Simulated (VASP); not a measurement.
Crystal: RaSi.

```
CELL_PARAMETERS angstrom
4.12250 0.00000 0.00000
0.00000 4.12250 0.00000
0.00000 0.00000 4.12250
ATOMIC_POSITIONS crystal
Ra 0.00000 0.00000 0.00000
Si 0.50000 0.50000 0.50000
```

Base run:

| Quantity | Value |
| --- | --- |
| Program | VASP 6.6.1 |
| Functional | r2SCAN |
| Potentials or basis | VASP PAW PBE potentials, release 64 (Ra_sv, Si) |
| Cutoff | 550 eV |
| k mesh | 8 × 8 × 8 |
| Occupations | gaussian, width 0.05 eV |
| Spin | no spin polarisation |

Its results: band gap on the k mesh zero (bands 7 and 8 overlap by 3.40 eV); pressure 0.2 GPa.

Q: The run is repeated on the same cell with these changes: functional from r2SCAN to PBEsol; cutoff from 550 eV to 500 eV. What comes out?

A: Band gap on the k mesh zero (bands 7 and 8 overlap by 2.97 eV); pressure -1.7 GPa.

Caveats: the PAW data sets were made with another functional, which shifts forces and pressure a little; spin-orbit coupling is left out, which moves the levels of the heavy elements.

Wall-clock times with 2 atoms in the input: PBEsol single point, 38 s; r2SCAN single point, 3 min. They ran on one MPI rank of Intel Xeon 8259CL. Launch command: `mpirun -np 1 vasp_std > vasp.out`. This isn't a like-for-like benchmark. The hosts were shared with other jobs, which can slow a run.
